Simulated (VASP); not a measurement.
Write the native input for VASP 6.6.1 that does the following.

```
Task                   : single point
Functional             : PBE
Potentials or basis    : VASP PAW PBE potentials, release 64 (K_sv, Sr_sv)
Cutoff                 : 520 eV
k mesh                 : 4 × 4 × 4
Occupations            : gaussian, width 0.1 eV
Spin                   : no spin polarisation
Dipole correction      : no
Further INCAR settings : ALGO = Fast; EDIFF = 1e-06; NBANDS = 37
```

The structure of K2Sr lies in POSCAR:

```
K2Sr
1.0
    7.0437415385      0.0000000000      0.0000000000
    0.0000000000      7.0437415385      0.0000000000
    0.0000000000      0.0000000000      4.5368809779
K Sr
4 2
Direct
    0.3060000000      0.3060000000      0.0000000000
    0.1940000000      0.8060000000      0.5000000000
    0.6940000000      0.6940000000      0.0000000000
    0.8060000000      0.1940000000      0.5000000000
    0.0000000000      0.0000000000      0.0000000000
    0.5000000000      0.5000000000      0.5000000000
```

One way to write it, as run:

INCAR

```
SYSTEM = K2Sr
ALGO = Fast
EDIFF = 1E-6
ENCUT = 520
GGA = PE
ISIF = 2
ISMEAR = 0
LASPH = .True.
LCHARG = .False.
LREAL = .False.
LWAVE = .False.
NBANDS = 37
NELM = 60
PREC = Accurate
SIGMA = 0.1
```

KPOINTS

```
k-points
0
Gamma
  4 4 4
  0 0 0
```

Potentials or basis: VASP PAW PBE potentials, release 64 (K_sv, Sr_sv).

The run is started by

```sh
$ cat potpaw_PBE.64/K_sv/POTCAR potpaw_PBE.64/Sr_sv/POTCAR > POTCAR
$ mpirun -np 1 vasp_std > vasp.out
```

Results of the run:

The pressure is 9.0 GPa, the largest force is 0.705 eV/Å and the band gap on the k mesh is zero (bands 28 and 29 overlap by 0.40 eV).

Caveat: the cell stands under pressure.

Wall time 5 min on 1 thread of Intel(R) Xeon(R) Platinum 8259CL CPU @ 2.50GHz (Skylake/Cascade Lake) (shared host), peak memory 0.39 GiB.
